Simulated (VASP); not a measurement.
Input of a VASP 6.6.1 run:

File INCAR:

```
SYSTEM = Ni
ALGO = Normal
EDIFF = 1E-6
ENCUT = 600
GGA = CA
GGA_COMPAT = .False.
ISIF = 2
ISMEAR = -1
ISPIN = 2
LASPH = .True.
LCHARG = .True.
LELF = .True.
LMAXMIX = 4
LORBIT = 11
LREAL = .False.
LVHAR = .True.
LWAVE = .False.
MAGMOM = 2
NBANDS = 15
NELM = 200
PREC = Accurate
SIGMA = 0.1
```

File KPOINTS:

```
k-points
0
Gamma
  12 12 12
  0 0 0
```

Contents of POSCAR:

```
Ni
1.0
    0.0000000000      1.7675000000      1.7675000000
    1.7675000000      0.0000000000      1.7675000000
    1.7675000000      1.7675000000      0.0000000000
Ni
1
Direct
    0.0000000000      0.0000000000      0.0000000000
```

Potentials or basis: VASP PAW LDA potentials, release 64 (Ni).

Command:

```sh
$ cat potpaw_LDA.64/Ni/POTCAR > POTCAR
$ mpirun -np 1 vasp_std > vasp.out
```

**Question.** Predict the site moments.

**Answer.** Ni +0.57 μB.

**Question.** Predict the net moment.

**Answer.** 0.57 μB per cell.

Caveat: the cell stands under tension.

The LDA single point behind this needed 24 s on one MPI rank of Intel Xeon 8481C. The host was shared with other jobs, which can slow a run.
